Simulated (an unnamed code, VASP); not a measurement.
## AlN: VASP beside the unnamed code

Contents of POSCAR:

```
AlN
1.0
    3.1066937622      0.0000000000      0.0000000000
   -1.5533468811      2.6904757198      0.0000000000
    0.0000000000      0.0000000000      4.9785915530
Al N
2 2
Direct
    0.3333333333      0.6666666667     -0.0032954729
    0.6666666667      0.3333333333      0.4967045271
    0.3333333333      0.6666666667      0.3782954729
    0.6666666667      0.3333333333      0.8782954729
```

The input INCAR.step1:

```
ALGO     = Normal         # electronic algorithm
EDIFF    = 1E-5           # SCF threshold, eV
ENCUT    = 660            # plane-wave cutoff, eV
GGA      = PE             # functional
GGA_COMPAT= False        
ISMEAR   = 0              # smearing method
ISYM     = 0            
LASPH    = True           # aspherical terms in the spheres
LCHARG   = False          # write CHGCAR
LREAL    = False          # projectors in reciprocal space
LWAVE    = True           # write WAVECAR
NBANDS   = 16             # bands
NELM     = 120            # most SCF steps
PREC     = Accurate       # precision mode
SIGMA    = 0.01           # smearing width, eV
```

INCAR.step2

```
ALGO     = Normal         # electronic algorithm
EDIFF    = 1E-6           # SCF threshold, eV
ENCUT    = 660            # plane-wave cutoff, eV
GGA_COMPAT= False        
ISIF     = 2              # what is computed and relaxed
ISMEAR   = 0              # smearing method
ISTART   = 1            
ISYM     = 0            
LASPH    = True           # aspherical terms in the spheres
LCHARG   = True           # write CHGCAR
LELF     = True           # ELF
LMIXTAU  = True         
LREAL    = False          # projectors in reciprocal space
LVHAR    = True         
LWAVE    = False          # write WAVECAR
METAGGA  = R2SCAN         # meta-GGA
NBANDS   = 16             # bands
NELM     = 120            # most SCF steps
PREC     = Accurate       # precision mode
SIGMA    = 0.01           # smearing width, eV
```

The input KPOINTS:

```
k-points
0
Gamma
  6 6 4
```

Input for the unnamed code:

```yaml
crystal:
  lattice:
    - [3.1066937622, 0.0, 0.0]
    - [-1.5533468811, 2.6904757198, 0.0]
    - [0.0, 0.0, 4.978591553]
  atoms:
    - { symbol: Al, position: [0.3333333333, 0.6666666667, -0.0032954729] }
    - { symbol: Al, position: [0.6666666667, 0.3333333333, 0.4967045271] }
    - { symbol: "N", position: [0.3333333333, 0.6666666667, 0.3782954729] }
    - { symbol: "N", position: [0.6666666667, 0.3333333333, 0.8782954729] }
  symmetry: { detect: false }
kpoints:
  mp_grid: { grid: [6, 6, 4] }
hamiltonian:
  xc: r2scan
scf:
  occupations: { method: fixed }
  n_extra_bands: 5
output:
  forces: true
  stress: true
  eigenvalues: true
```

Alike in both runs: task single point; functional r2SCAN; k mesh 6 × 6 × 4; no spin polarisation.

```csv
,VASP,unnamed code
version,VASP 6.6.1,unnamed code
potentials or method,"VASP PAW PBE potentials, release 64 (Al, N)",plane waves
plane-wave cutoff (eV),660,500
occupations,"gaussian, width 0.01 eV",fixed
valence electrons in the cell,16,16
```

The unnamed code gave:

```
gap on the k mesh at the Fermi level (eV) : 4.88
pressure (GPa)                            : 0.0
```

Task: Estimate VASP's values.

Result: gap on the k mesh at the Fermi level (eV): 4.92; pressure (GPa): -0.4.

VASP's potentials were made for PBE, not for r2SCAN.

Cost of the runs:

- unnamed code: 5.1 s of wall time on 4 threads of an Arm Neoverse N1, started by `dft run input.yaml --threads 4 --pin off --max-ram 3686MiB --backend cpu --events-out ev --progress --plain --runs-dir out`.

Each run was timed once on a shared host, so it is rough. A run may also have computed things that aren't shown. The unnamed code was a development build. These times show the scale of the cost.
